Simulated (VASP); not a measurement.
A run of VASP 6.6.1:

The input INCAR:

```
PREC     = Accurate       # precision mode
ENCUT    = 700            # plane-wave cutoff, eV
EDIFF    = 1E-6           # SCF threshold, eV
ISMEAR   = -1             # smearing method
SIGMA    = 0.05           # smearing width, eV
LREAL    = False          # projectors in reciprocal space
LASPH    = True           # aspherical terms in the spheres
NELM     = 200            # most SCF steps
ALGO     = Normal         # electronic algorithm
ISIF     = 2              # what is computed and relaxed
LWAVE    = False          # write WAVECAR
LCHARG   = False          # write CHGCAR
ISPIN    = 2              # spin polarisation
MAGMOM   = 4 0 0          # initial moments
LORBIT   = 11             # projections on sites
LMAXMIX  = 4              # l up to which the mixer works
LDAU     = True           # DFT+U
LDAUTYPE = 2            
LDAUL    = 2 -1           # shell
LDAUU    = 4 0            # U, eV
LDAUJ    = 0 0          
LDAUPRINT= 1            
GGA      = PS             # functional
NBANDS   = 24             # bands
GGA_COMPAT= False
```

KPOINTS

```
regular mesh
0
Gamma
  11 11 11
```

File POSCAR:

```
MnO2
1.0
    1.4417411165      0.8323896217      4.8241090103
   -1.4417411165      0.8323896217      4.8241090103
    0.0000000000     -1.6647792434      4.8241090103
Mn O
1 2
Direct
    0.0000000000      0.0000000000      0.0000000000
    0.7319264820      0.7319264820      0.7319264820
    0.2680735180      0.2680735180      0.2680735180
```

Potentials or basis: VASP PAW PBE potentials, release 64 (Mn_sv, O).

Run with:

```bash
$ cat potpaw_PBE.64/Mn_sv/POTCAR potpaw_PBE.64/O/POTCAR > POTCAR
$ mpirun -np 1 vasp_std > vasp.out
```

Hardware: 1 thread of AMD EPYC 9R45 96-Core Processor (Zen 5) (shared host).

Problem. How long does it take, and how much memory?

Solution. It took 12 min on 1 thread of AMD EPYC 9R45 96-Core Processor (Zen 5), with other jobs on the host, peak memory 0.56 GiB. Counts: scf iterations 16, k points 146.
